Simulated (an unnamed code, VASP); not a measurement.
## SiNi3: VASP beside the unnamed code

Contents of INCAR:

```
SYSTEM = SiNi3
  PREC = Accurate
  ENCUT = 690
  EDIFF = 1E-6
  ISMEAR = -1
  SIGMA = 0.05
  LREAL = .False.
  LASPH = .True.
  NELM = 200
  ALGO = Normal
  ISIF = 2
  LWAVE = .False.
  LCHARG = .False.
  ISPIN = 2
  MAGMOM = 1 1 1 0
  LORBIT = 11
  LMAXMIX = 4
  GGA = PS
  NBANDS = 41
  GGA_COMPAT = .False.
```

KPOINTS

```
Automatic mesh
0
Gamma
  8 8 8
  0 0 0
```

Contents of POSCAR:

```
SiNi3
1.0
    3.5420000000      0.0000000000      0.0000000000
    0.0000000000      3.5420000000      0.0000000000
    0.0000000000      0.0000000000      3.5420000000
Ni Si
3 1
Direct
    0.5000000000      0.5000000000      0.0000000000
    0.5000000000      0.0000000000      0.5000000000
    0.0000000000      0.5000000000      0.5000000000
    0.0000000000      0.0000000000      0.0000000000
```

The input input.yaml:

```yaml
crystal:
  lattice:
    - [3.542, 0.0, 0.0]
    - [0.0, 3.542, 0.0]
    - [0.0, 0.0, 3.542]
  atoms:
    - { symbol: Ni, position: [0.5, 0.5, 0.0], spin: 1.0 }
    - { symbol: Ni, position: [0.5, 0.0, 0.5], spin: 1.0 }
    - { symbol: Ni, position: [0.0, 0.5, 0.5], spin: 1.0 }
    - { symbol: Si, position: [0.0, 0.0, 0.0] }
hamiltonian:
  xc: pbesol
  pseudopotentials: { kind: paw }
magnetization:
  spin_polarized: true
kpoints:
  mp_grid: { grid: [8, 8, 8] }
scf:
  occupations: { method: fermi_dirac, width: 0.05 }
output:
  forces: true
  stress: true
  eigenvalues: true
```

Alike in both runs: task single point; functional PBEsol; k mesh 8 × 8 × 8; occupations fermi-dirac, width 0.05 eV; collinear spin.

|  | VASP | unnamed code |
| --- | --- | --- |
| version | VASP 6.6.1 | unnamed code |
| potentials or method | VASP PAW PBE potentials, release 64 (Ni_sv_GW, Si) | unnamed-code PAW |
| plane-wave cutoff (eV) | 690 | 420 |
| valence electrons in the cell | 58 | 58 |

The unnamed code gave:

```
gap on the k mesh at the Fermi level (eV) : none
pressure (GPa)                            : -14.1
net moment per atom (μB)                  : 0.00
```

Q: What did VASP give for the same quantities?

A: gap on the k mesh at the Fermi level (eV): none; pressure (GPa): -14.6; net moment per atom (μB): 0.00.

VASP's potentials were made for PBE, not for PBEsol. A gap of «none» marks a metal or a gap that the smearing closes. With one functional, cell and mesh, what is left measures potentials, basis and numerics.

Time and hardware:

|  | VASP | unnamed code |
| --- | --- | --- |
| wall time | not given | 5.2 s |
| run on | 1 core | 2 threads |
| processor | Intel Xeon Platinum 8259CL (Skylake/Cascade Lake) | Arm Neoverse V2 |
| launch command | `mpirun -np 1 vasp_std > vasp.out` | `dft run input.yaml --threads 2 --pin off --max-ram 5632MiB --backend cpu --events-out ev --progress --plain --runs-dir out` |

Each run was timed once on a host shared with other jobs, which can slow it. A time includes anything else that the run computed. The unnamed code was a development build.
